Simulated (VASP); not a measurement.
# CrC2S2N2 (C2/m) in VASP: single point with r2SCAN

Aim: the single point of CrC2S2N2 with r2SCAN.

Everything below comes from runs of VASP 6.6.1. Logs are shortened: lines on timing, memory, paths and dates and some standing lists are left out, and cuts for length are marked.

**1. The cell of the first run**

Symmetry: C2/m, No. 12, monoclinic system. Conventional cell: a = 10.720 Å, b = 3.774 Å, c = 6.220 Å, α = 90.00°, β = 105.04°, γ = 90.00°. Cr (site symmetry 2/m) has 2 N at 2.08 Å and 4 S at 2.59 Å within 2.8 Å. C (site symmetry m) has 1 N at 1.19 Å within 1.6 Å. N (site symmetry m) has 1 C at 1.19 Å within 1.6 Å. S (site symmetry m) has 1 C at 1.68 Å within 2.2 Å.

**2. Single point, r2SCAN**

Contents of POSCAR:

```
CrC2S2N2
1.0
    0.0000000000      3.7736723700      0.0000000000
    5.3599856800     -1.8868361900      0.0000000000
    1.6138949000      0.0000000000     -6.0071877600
Cr C N S
1 2 2 2
Direct
    0.0000000000      0.0000000000      0.0000000000
    0.7586100000      0.5172200000      0.7780000000
    0.2413900000      0.4827800000      0.2220000000
    0.8596300000      0.7192600000      0.8234200000
    0.1403700000      0.2807400000      0.1765800000
    0.6103000000      0.2206000000      0.7332000000
    0.3897000000      0.7794000000      0.2668000000
```

Contents of INCAR.step1:

```
PREC = Accurate ; ENCUT = 520
ISMEAR = 0 ; SIGMA = 0.0575
LREAL = False ; LASPH = True
NELM = 100 ; NBANDS = 30
GGA = PE ; ALGO = Normal
EDIFF = 1E-4 ; LWAVE = True
LCHARG = False
```

Contents of INCAR.step2:

```
PREC = Accurate ; ENCUT = 520
EDIFF = 1E-6 ; ISMEAR = 0
SIGMA = 0.0575 ; LREAL = False
LASPH = True ; NELM = 100
ALGO = Normal ; ISIF = 2
LWAVE = False ; LCHARG = True
METAGGA = R2SCAN ; LMIXTAU = True
LELF = True ; LVHAR = True
NBANDS = 30 ; ISTART = 1
```

Contents of KPOINTS:

```
regular mesh
0
Gamma
  7 7 4
```

Potentials or basis: VASP PAW PBE potentials, release 64 (Cr_pv, C, N, S).

Run with:

```console
cat potpaw_PBE.64/Cr_pv/POTCAR potpaw_PBE.64/C/POTCAR potpaw_PBE.64/N/POTCAR potpaw_PBE.64/S/POTCAR > POTCAR
cp INCAR.step1 INCAR
mpirun -np 1 vasp_std > vasp.out
cp INCAR.step2 INCAR
mpirun -np 1 vasp_std > vasp.out
```

OUTCAR:

```text
PREC = Accurate
   ENCUT = 520
   EDIFF = 1E-6
   ISMEAR = 0
   LREAL = False
   LASPH = True
   NELM = 100
   ISIF = 2
   METAGGA = R2SCAN
   ISTART = 1

 ion  position               nearest neighbor table
   1  0.000  0.000  0.000-   4 2.08   5 2.08   6 2.59   7 2.59   7 2.59   6 2.59
   2  0.759  0.517  0.778-   4 1.19   6 1.68
   3  0.241  0.483  0.222-   5 1.19   7 1.68
   4  0.860  0.719  0.823-   2 1.19   1 2.08
   5  0.140  0.281  0.177-   3 1.19   1 2.08
   6  0.610  0.221  0.733-   2 1.68   1 2.59   1 2.59
   7  0.390  0.779  0.267-   3 1.68   1 2.59   1 2.59

  LATTYP: Found a base centered monoclinic cell.
 ALAT       =    10.7199713600
 B/A-ratio  =     0.3520226168
 C/A-ratio  =     0.5802446386
 COS(beta)  =    -0.2594600442

  Lattice vectors:

 A1 = (  -5.3599856800,  -1.8868361800,   0.0000000000)
 A2 = (  -5.3599856800,   1.8868361900,   0.0000000000)
 A3 = (   1.6138949000,   0.0000000000,  -6.0071877600)

Analysis of symmetry for initial positions (statically):
=====================================================================
 Subroutine PRICEL returns:
 Original cell was already a primitive cell.

 Routine SETGRP: Setting up the symmetry group for a
 base centered monoclinic supercell.

 Subroutine GETGRP returns: Found  4 space group operations
 (whereof  4 operations were pure point group operations)
 out of a pool of  4 trial point group operations.

The static configuration has the point symmetry C_2h.

Analysis of symmetry for dynamics (positions and initial velocities):
=====================================================================
 Subroutine PRICEL returns:
 Original cell was already a primitive cell.

 Routine SETGRP: Setting up the symmetry group for a
 base centered monoclinic supercell.

 Subroutine GETGRP returns: Found  4 space group operations
 (whereof  4 operations were pure point group operations)
 out of a pool of  4 trial point group operations.

The dynamic configuration has the point symmetry C_2h.

 Subroutine INISYM returns: Found  4 space group operations
 (whereof  4 operations are pure point group operations),
 and found     1 'primitive' translations

----------------------------------------------------------------------------------------

                                     Primitive cell

  volume of cell :     121.5064

  direct lattice vectors                    reciprocal lattice vectors
     0.000000000  3.773672370  0.000000000     0.093283832  0.264993858  0.025061694
     5.359985680 -1.886836190  0.000000000     0.186567663  0.000000000  0.050123387
     1.613894900  0.000000000 -6.007187760     0.000000000  0.000000000 -0.166467246

  length of vectors
     3.773672370  5.682393624  6.220205908     0.282049121  0.193183453  0.166467246

  position of ions in fractional coordinates (direct lattice)
     0.000000000  0.000000000  0.000000000
     0.758610000  0.517220000  0.778000000
     0.241390000  0.482780000  0.222000000
     0.859630000  0.719260000  0.823420000
     0.140370000  0.280740000  0.176580000
     0.610300000  0.220600000  0.733200000
     0.389700000  0.779400000  0.266800000

  ion indices of the primitive-cell ions
   primitive index   ion index
                 1           1
                 2           2
                 3           3
                 4           4
                 5           5
                 6           6
                 7           7

----------------------------------------------------------------------------------------

 KPOINTS: regular mesh

Automatic generation of k-mesh.
 Grid dimensions read from file:
 generate k-points for:    7    7    4

 Generating k-lattice:

  Cartesian coordinates                     Fractional coordinates (reciprocal lattice)
     0.013326262  0.037856265  0.003580242     0.142857143 -0.000000000  0.000000000
     0.026652523  0.000000000  0.007160484     0.000000000  0.142857143  0.000000000
     0.000000000  0.000000000 -0.041616811     0.000000000  0.000000000  0.250000000

  Length of vectors
     0.040292732  0.027597636  0.041616811

  Shift w.r.t. Gamma in fractional coordinates (k-lattice)
     0.000000000  0.000000000  0.000000000

 Subroutine IBZKPT returns following result:
 ===========================================

 Found     60 irreducible k-points:

 Following reciprocal coordinates:
            Coordinates               Weight
  0.000000  0.000000  0.000000      1.000000
  0.142857 -0.000000  0.000000      4.000000
  0.285714  0.000000  0.000000      4.000000
  0.428571  0.000000  0.000000      4.000000
  0.000000  0.142857 -0.000000      2.000000
  0.142857  0.142857 -0.000000      4.000000
[... 16 lines left out ...]
 -0.142857  0.000000  0.250000      4.000000
  0.000000  0.142857  0.250000      2.000000
 [... further k-points ...]
   k-points           NKPTS =     60   k-points in BZ     NKDIM =     60   number of bands    NBANDS=     30
   number of dos      NEDOS =    301   number of ions     NIONS =      7
   total plane-waves  NPLWV =  56448
   dimension x,y,z NGX =    28 NGY =   42 NGZ =   48
   dimension x,y,z NGXF=    56 NGYF=   84 NGZF=   96
   ions per type =               1   2   2   2
   NGX,Y,Z   is equivalent  to a cutoff of  12.34, 12.29, 12.83 a.u.
   NGXF,Y,Z  is equivalent  to a cutoff of  24.67, 24.58, 25.66 a.u.
 SYSTEM =  unknown system
   PREC   = accura    normal or accurate (medium, high low for compatibility)
   ISTART =      1    job   : 0-new  1-cont  2-samecut
   ICHARG =      0    charge: 1-file 2-atom 10-const
   ISPIN  =      1    spin polarized calculation?
   LNONCOLLINEAR =      F non collinear calculations
   LSORBIT =      F    spin-orbit coupling
   LASPH  =      T    aspherical Exc in radial PAW
   ENCUT  =  520.0 eV  38.22 Ry    6.18 a.u.   7.02 10.57 11.57*2*pi/ulx,y,z
   NELM   =    100;   NELMIN=  2; NELMDL=  0     # of ELM steps
   EDIFF  = 0.1E-05   stopping-criterion for ELM
   LREAL  =      F    real-space projection
   EDIFFG = 0.1E-04   stopping-criterion for IOM
   NSW    =      0    number of steps for IOM
   IBRION =     -1    ionic relax: 0-MD 1-quasi-New 2-CG
   NFREE  =      0    steps in history (QN), initial steepest desc. (CG)
   ISIF   =      2    stress and relaxation
   ISYM   =      2    0-nonsym 1-usesym 2-fastsym
   POTIM  = 0.5000    time-step for ionic-motion
   TEBEG  =    0.0;   TEEND  =   0.0 temperature during run
   PSTRESS=    0.0 pullay stress
   NELECT =      42.0000    total number of electrons
   NUPDOWN=      -1.0000    fix difference up-down
   EMIN   =  10.00;   EMAX   =-10.00  energy-range for DOS
   EFERMI =   0.00;   METHOD = LEGACY
   ISMEAR =     0;   SIGMA  =   0.06  broadening in eV -4-tet -1-fermi 0-gaus
   EFERMI_NEDOS =   21; number of points for ismear=-14 and -15
   IALGO  =     38    algorithm
   IMIX   =      4    mixing-type and parameters
     AMIX     =   0.40;   BMIX     =  1.00
     AMIX_MAG =   1.60;   BMIX_MAG =  1.00
  volume/ion in A,a.u.               =      17.36       117.14
  Fermi-wavevector in a.u.,A,eV,Ry     =   1.148925  2.171153 17.960072  1.320028
  Thomas-Fermi vector in A             =   2.285597
   LORBIT       =      0    0 simple, 1 ext, 2 COOP (PROOUT), +10 PAW based schemes
   METAGGA = R2SCAN    functional components
   LHFCALC =     F    Hartree Fock is set to
   AEXX    =    0.0000 exact exchange contribution
   IVDW    =     0    specifies the selected vdW correction
   LEPSILON=     F    determine dielectric tensor
   LRPA    =     F    only Hartree local field effects (RPA)
 non-spin polarized calculation
 Gauss-broadening in eV      SIGMA  =   0.06
  energy-cutoff  :      520.00
  volume of cell :      121.51
 maximum number of plane-waves:      3291
   NGX = 15   NGY = 21   NGZ = 23

 number of electron      42.0000002 magnetization

 Free energy of the ion-electron system (eV)
  ---------------------------------------------------
  ext. energy  EPLUGINS =         0.00000000
  ---------------------------------------------------
  free energy    TOTEN  =       -67.24552699 eV

  energy without entropy =      -67.23743229  energy(sigma->0) =      -67.24147964

 E-fermi :   2.6657     XC(G=0):  -9.3359

 val. band max:        2.6485384605   @ k =   0.0000   0.4286   0.0000
 cond. band min:       2.6785279516   @ k =   0.0000   0.2857  -0.0000
 fundamental gap:      0.0299894911
 Fermi energy:         2.6657082049

 k-point     1 :       0.0000    0.0000    0.0000
  band No.  band energies     occupation
      1     -42.2026      2.00000
      2     -42.0868      2.00000
      3     -41.7406      2.00000
      4     -17.4599      2.00000
      5     -17.1037      2.00000
      6     -13.2628      2.00000
[... 22 lines left out ...]
     29       6.9449      0.00000
     30       7.0738      0.00000

 k-point     2 :       0.1429   -0.0000    0.0000
  band No.  band energies     occupation
      1     -42.2024      2.00000
      2     -42.0882      2.00000
      3     -41.7405      2.00000
      4     -17.4291      2.00000
      5     -17.1080      2.00000
      6     -13.2408      2.00000
[... 22 lines left out ...]
     29       6.9978      0.00000
     30       7.2322      0.00000

 k-point     3 :       0.2857    0.0000    0.0000
  band No.  band energies     occupation
      1     -42.2020      2.00000
      2     -42.0913      2.00000
      3     -41.7402      2.00000
      4     -17.3501      2.00000
      5     -17.1272      2.00000
      6     -13.1881      2.00000
[... 682 lines left out ...]
     29       6.8949      0.00000
     30       7.3339      0.00000

 k-point    24 :       0.0000    0.1429    0.2500
  band No.  band energies     occupation
      1     -42.2026      2.00000
      2     -42.0868      2.00000
      3     -41.7406      2.00000
      4     -17.4359      2.00000
      5     -17.1170      2.00000
      6     -13.3353      2.00000
[... 22 lines left out ...]
     29       6.9958      0.00000
     30       7.4180      0.00000

 [... further k-points ...]

------------------------ aborting loop because EDIFF is reached ----------------------------------------

  FORCE on cell =-STRESS in cart. coord.  units (eV):
  Direction    XX          YY          ZZ          XY          YZ          ZX
  --------------------------------------------------------------------------------------
  -------------------------------------------------------------------------------------
  Total      -11.9086590     -5.8318448     -4.9559407      0.0000000     -0.0000000      2.9581846
  in kB     -157.0270285    -76.8984366    -65.3488062      0.0000001     -0.0000000     39.0064863
  external PRESSURE =     -99.7580905 kB  Pullay stress =       0.0000000 kB

 VOLUME and BASIS-vectors are now :
 -----------------------------------------------------------------------------
  energy-cutoff  :      520.00
  volume of cell :      121.51
      direct lattice vectors                 reciprocal lattice vectors
     0.000000000  3.773672370  0.000000000     0.093283832  0.264993858  0.025061694
     5.359985680 -1.886836190  0.000000000     0.186567663  0.000000000  0.050123387
     1.613894900  0.000000000 -6.007187760     0.000000000  0.000000000 -0.166467246

 POSITION                                       TOTAL-FORCE (eV/Angst)
 -----------------------------------------------------------------------------------
      0.00000      0.00000      0.00000        -0.000000      0.000000      0.000000
      4.02790      1.88684     -4.67359         0.603249     -0.000000     -0.316142
      2.94598     -0.00000     -1.33360        -0.603249      0.000000      0.316142
      5.18414      1.88684     -4.94644        -0.536951      0.000000     -0.542961
      1.78974     -0.00000     -1.06075         0.536951     -0.000000      0.542961
      2.36572      1.88684     -4.40447         0.797080     -0.000000     -0.981914
      4.60816     -0.00000     -1.60272        -0.797080      0.000000      0.981914
 -----------------------------------------------------------------------------------
    total drift:                                0.000000      0.000000      0.000000

  FREE ENERGIE OF THE ION-ELECTRON SYSTEM (eV)
  ---------------------------------------------------
  free  energy   TOTEN  =       -67.2455269866 eV

  energy  without entropy=      -67.2374322918  energy(sigma->0) =      -67.24147964
```

Wall time 18 min (1 thread of Intel Xeon Platinum 8488C (Sapphire Rapids), shared host); peak memory 0.39 GiB.

Results:

```
Free energy            : -67.2455 eV
Pressure               : -10.0 GPa
Largest force          : 1.265 eV/Å
Band gap on the k mesh : zero (bands 21 and 22 overlap by 0.06 eV)
```

Forces on the atoms (eV/Å):
```
Cr   0.000  0.000  0.000
C    0.603  0.000 -0.316
C   -0.603  0.000  0.316
N   -0.537  0.000 -0.543
N    0.537  0.000  0.543
S    0.797  0.000 -0.982
S   -0.797  0.000  0.982
```

Caveat: the cell stands under tension; the PAW data sets were made with another functional, which shifts forces and pressure a little; the run has no spin polarisation.
